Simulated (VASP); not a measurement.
Input of a VASP 6.6.1 run:

File INCAR:

```
SYSTEM = Ga2TeS5
PREC = Accurate
ENCUT = 500
EDIFF = 1E-6
ISMEAR = 0
SIGMA = 0.1
LREAL = .False.
LASPH = .True.
NELM = 120
ALGO = Normal
ISIF = 2
LWAVE = .False.
LCHARG = .False.
GGA = PE
NBANDS = 76
GGA_COMPAT = .False.
```

The input KPOINTS:

```
regular mesh
0
Gamma
  4 4 2
  0 0 0
```

Contents of POSCAR:

```
Ga2TeS5
1.0
    2.5673591058     -6.0970750532      0.0000000000
    2.5673591058      6.0970750532      0.0000000000
    0.0000000000      0.0000000000     12.0894052714
Ga Te S
4 2 10
Direct
    0.8445832827      0.1554167173      0.5492803959
    0.8445832827      0.1554167173      0.9507196041
    0.1554167173      0.8445832827      0.0492803959
    0.1554167173      0.8445832827      0.4507196041
    0.1981401946      0.8018598054      0.7500000000
    0.8018598054      0.1981401946      0.2500000000
    0.0464254407      0.9535745593      0.6133256756
    0.0464254407      0.9535745593      0.8866743244
    0.9535745593      0.0464254407      0.1133256756
    0.9535745593      0.0464254407      0.3866743244
    0.6777437838      0.3222562162      0.4491165448
    0.6777437838      0.3222562162      0.0508834552
    0.3222562162      0.6777437838      0.5508834552
    0.3222562162      0.6777437838      0.9491165448
    0.7693617433      0.2306382567      0.7500000000
    0.2306382567      0.7693617433      0.2500000000
```

Potentials or basis: VASP PAW PBE potentials, release 64 (Ga_d, Te, S).

Command:

```bash
$ cat potpaw_PBE.64/Ga_d/POTCAR potpaw_PBE.64/Te/POTCAR potpaw_PBE.64/S/POTCAR > POTCAR
$ mpirun -np 1 vasp_std > vasp.out
```

Predict the band gap on the k mesh.

0.62 eV (least direct gap 0.85 eV).

What does it give for the largest force?

0.191 eV/Å.

Stress tensor (GPa, compression positive):
```
 0.06  0.00  0.00
 0.00  0.42  0.00
 0.00  0.00 -0.18
```

Caveat: spin-orbit coupling is left out, which moves the levels of the heavy elements. A k mesh can miss the band edges.

Run time: the PBE single point behind this (16 atoms in its input) took 12 min of wall time on one MPI rank of virtual AMD Turin. The host was shared with other jobs.
